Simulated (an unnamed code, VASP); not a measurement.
## One calculation of ZnSe, two programs

```
CELL_PARAMETERS angstrom
4.04220 0.00000 0.00000
0.00000 4.04220 0.00000
0.00000 0.00000 5.57150
ATOMIC_POSITIONS crystal
Zn 0.00000 0.00000 0.00000
Zn 0.50000 0.50000 0.00000
Se 0.00000 0.50000 0.27970
Se 0.50000 0.00000 0.72030
```

Alike in both runs: task single point; functional LDA; k mesh 8 × 8 × 6; occupations gaussian, width 0.05 eV; no spin polarisation.

|  | VASP | unnamed code |
| --- | --- | --- |
| version | VASP 6.6.1 | unnamed code |
| potentials or method | VASP PAW LDA potentials, release 64 (Zn, Se), cutoff 520 eV | scalar-relativistic, plane waves, PAW |
| valence electrons in the cell | 36 | 56 |

```csv
,VASP,unnamed code,unnamed code less VASP
gap on the k mesh at the Fermi level (eV),1.36,1.34,-0.022
least direct gap on the mesh (eV),1.36,1.34,-0.022
pressure (GPa),-4.9,-5.2,-0.28
"traceless stress, the component that is largest in VASP (GPa)",-0.95,-0.95,+0.006
rms of the force components (eV/Å),0.375,0.396,+0.0206
```

LDA's correlation is that of Perdew and Zunger in VASP and of Perdew and Wang (1992) in the unnamed code. Atom by atom the forces differ by 0.021 eV/Å (rms over components). VASP's potentials hold 36 valence electrons a cell and the unnamed code's 56, so a difference there can come from the potentials and not from the codes.

Run times:

|  | VASP | unnamed code |
| --- | --- | --- |
| wall time | not given | 31 s |
| run on | 1 core | 1 thread |
| processor | Intel Xeon 6975P-C (Granite Rapids) | Arm Neoverse N1 |
| launch command | `mpirun -np 1 vasp_std > vasp.out` | `dft run input.yaml --threads 1 --pin off --max-ram 2048MiB --backend cpu --events-out ev --progress --plain --runs-dir out` |

Each time is that of a single run on a shared host, so it is rough. A run may also have computed things that aren't shown. The unnamed code was a development build.
